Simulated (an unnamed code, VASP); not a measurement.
**InSe2 in VASP and in the unnamed code**

Contents of INCAR:

```
  PREC = Accurate
  ENCUT = 520
  EDIFF = 1E-6
  ISMEAR = 0
  SIGMA = 0.15
  LREAL = False
  LASPH = True
  NELM = 100
  ALGO = Normal
  ISIF = 2
  LWAVE = False
  LCHARG = False
  GGA = PS
  NBANDS = 34
```

KPOINTS

```
regular mesh
0
Gamma
  12 12 6
```

Contents of POSCAR:

```
InSe2
1.0
    3.8327851473      0.0000000000      0.0000000000
    0.0000000000      3.8327851473      0.0000000000
    0.0000000000      0.0000000000      9.3405131992
In Se
2 4
Direct
    0.0000000000      0.5000000000      0.7051148767
    0.5000000000      0.0000000000      0.2948851233
   -0.0521813752      0.5000000000      0.3562818679
    0.5000000000      0.0000000000      0.6330120822
    0.0000000000      0.0000000000      0.0000000000
    0.5000000000      0.5000000000      0.0000000000
```

Input for the unnamed code:

```yaml
crystal:
  lattice:
    - [3.8327851473, 0.0, 0.0]
    - [0.0, 3.8327851473, 0.0]
    - [0.0, 0.0, 9.3405131992]
  atoms:
    - { symbol: In, position: [0.0, 0.5, 0.7051148767] }
    - { symbol: In, position: [0.5, 0.0, 0.2948851233] }
    - { symbol: Se, position: [-0.0521813752, 0.5, 0.3562818679] }
    - { symbol: Se, position: [0.5, 0.0, 0.6330120822] }
    - { symbol: Se, position: [0.0, 0.0, 0.0] }
    - { symbol: Se, position: [0.5, 0.5, 0.0] }
basis:
  ecutwfc: 420
kpoints:
  mp_grid: { grid: [12, 12, 6] }
hamiltonian:
  xc: pbesol
scf:
  occupations: { method: gaussian, width: 0.15 }
output:
  forces: true
  stress: true
  eigenvalues: true
```

Alike in both runs: task single point; functional PBEsol; k mesh 12 × 12 × 6; occupations gaussian, width 0.15 eV; no spin polarisation.

|  | VASP | unnamed code |
| --- | --- | --- |
| version | VASP 6.6.1 | unnamed code |
| potentials or method | VASP PAW PBE potentials, release 64 (In_d, Se), cutoff 520 eV | scalar-relativistic, plane waves, PAW |
| valence electrons in the cell | 50 | 90 |

|  | VASP | unnamed code | unnamed code less VASP |
| --- | --- | --- | --- |
| gap on the k mesh at the Fermi level (eV) | none | none | - |
| pressure (GPa) | 0.6 | 0.5 | -0.09 |
| traceless stress, the component that is largest in VASP (GPa) | 0.30 | 0.27 | -0.029 |
| rms of the force components (eV/Å) | 0.292 | 0.289 | -0.0026 |

VASP's potentials were made for PBE, not for PBEsol. Atom by atom the forces differ by 0.003 eV/Å (rms over components). A gap of «none» marks a metal or a gap that the smearing closes. The functional is the same, so the differences come from potentials, cutoffs and numerics. VASP's potentials hold 50 valence electrons a cell and the unnamed code's 90, so a difference there can come from the potentials and not from the codes.

Cost of the runs:

|  | VASP | unnamed code |
| --- | --- | --- |
| wall time | not given | 46 s |
| run on | 1 core | 2 threads |
| processor | AMD EPYC 7R43 (Zen 3) | Intel Xeon 6975P-C (Granite Rapids) |
| launch command | `mpirun -np 1 vasp_std > vasp.out` | `dft run input.yaml --threads 2 --pin off --max-ram 5120MiB --backend cpu --events-out ev --progress --plain --runs-dir out` |

Each time is that of a single run on a shared host, so it is rough. A time includes anything else that the run computed. The unnamed code was a development build.
